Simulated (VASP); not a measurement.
SrO, 4 atoms in the cell. The structure is cubic, space group Fm-3m (No. 225). Conventional cell: a = 5.065 Å, b = 5.065 Å, c = 5.065 Å, α = 90.00°, β = 90.00°, γ = 90.00°. Sr (site symmetry m-3m) has 6 O at 2.53 Å within 3.3 Å. O (site symmetry m-3m) has 6 Sr at 2.53 Å within 3.3 Å. 

```yaml
Program: VASP 6.6.1
Task: single point
Functional: LDA
Potentials_or_basis: VASP PAW LDA potentials, release 64 (Sr_sv, O)
Cutoff: 600 eV
k_mesh: 6 × 6 × 6
Occupations: gaussian, width 0.02 eV
Spin: no spin polarisation
Dipole_correction: no
Further_INCAR_settings: ALGO = Normal; EDIFF = 1e-06; NBANDS = 24
```

Potentials or basis: VASP PAW LDA potentials, release 64 (Sr_sv, O).

The run is started by

```console
$ cat potpaw_LDA.64/Sr_sv/POTCAR potpaw_LDA.64/O/POTCAR > POTCAR
$ mpirun -np 1 vasp_std > vasp.out
```

Hardware: 1 thread of Intel Xeon 8481C (shared host).

How long does it take, and how much memory?

Run time: 120 s on 1 thread of Intel Xeon 8481C, on a shared host, peak memory 0.2 GiB. Counts: scf iterations 14, k points 40.
